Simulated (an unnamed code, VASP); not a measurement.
Mg2Br3 in VASP and in the unnamed code

Contents of INCAR:

```
SYSTEM = Mg2Br3
PREC = Accurate
ENCUT = 520
EDIFF = 1E-7
ISMEAR = 0
SIGMA = 0.1
LREAL = .False.
LASPH = .True.
NELM = 60
ALGO = Normal
ISIF = 2
LWAVE = .False.
LCHARG = .True.
GGA = PE
LELF = .True.
LVHAR = .True.
NBANDS = 20
```

The input KPOINTS:

```
regular mesh
0
Gamma
  6 6 4
  0 0 0
```

POSCAR

```
Mg2Br3
1.0
    4.5082638255      0.0000000000      0.0000000000
   -2.2541319127      3.9042709998      0.0000000000
    0.0000000000      0.0000000000      7.0141262057
Mg Br
2 3
Direct
    0.3333333333      0.6666666667      0.2450000000
    0.6666666667      0.3333333333      0.7550000000
    0.0000000000      0.0000000000      0.0000000000
    0.3333333333      0.6666666667      0.6450000000
    0.6666666667      0.3333333333      0.3550000000
```

Input for the unnamed code:

```yaml
crystal:
  lattice:
    - [4.5082638255, 0.0, 0.0]
    - [-2.2541319127, 3.9042709998, 0.0]
    - [0.0, 0.0, 7.0141262057]
  atoms:
    - { symbol: Mg, position: [0.3333333333, 0.6666666667, 0.245] }
    - { symbol: Mg, position: [0.6666666667, 0.3333333333, 0.755] }
    - { symbol: Br, position: [0.0, 0.0, 0.0] }
    - { symbol: Br, position: [0.3333333333, 0.6666666667, 0.645] }
    - { symbol: Br, position: [0.6666666667, 0.3333333333, 0.355] }
basis:
  ecutwfc: 420
kpoints:
  mp_grid: { grid: [6, 6, 4] }
hamiltonian:
  xc: pbe
scf:
  occupations: { method: gaussian, width: 0.1 }
  lower_state_search: "off"
output:
  forces: true
  stress: true
  eigenvalues: true
```

Alike in both runs: task single point; functional PBE; k mesh 6 × 6 × 4; occupations gaussian, width 0.1 eV; no spin polarisation.

```csv
,VASP,unnamed code
version,VASP 6.6.1,unnamed code
potentials or method,"VASP PAW PBE potentials, release 64 (Mg, Br)","scalar-relativistic, plane waves, PAW"
plane-wave cutoff (eV),520,420
valence electrons in the cell,25,41
```

```tsv
	VASP	unnamed code	unnamed code less VASP
gap on the k mesh at the Fermi level (eV)	none	none	-
pressure (GPa)	3.4	3.5	+0.10
traceless stress, the component that is largest in VASP (GPa)	0.85	0.84	-0.016
rms of the force components (eV/Å)	0.222	0.224	+0.0021
```

Atom by atom the forces differ by 0.003 eV/Å (rms over components). A gap of «none» marks a metal or a gap that the smearing closes. VASP's potentials hold 25 valence electrons a cell and the unnamed code's 41, so a difference there can come from the potentials and not from the codes.

Run times:

|  | VASP | unnamed code |
| --- | --- | --- |
| wall time | not given | 2.4 s |
| run on | 1 core | 1 thread |
| processor | AMD EPYC 9R45 (Zen 5) | Intel Xeon Platinum 8581C (Emerald Rapids) |
| launch command | `mpirun -np 1 vasp_std > vasp.out` | `dft run input.yaml --threads 1 --pin off --max-ram 2560MiB --backend cpu --events-out ev --progress --plain --runs-dir out` |

Each time is that of a single run on a host shared with other jobs, which can slow it. A run may also have computed things that aren't shown. The unnamed code was a development build.
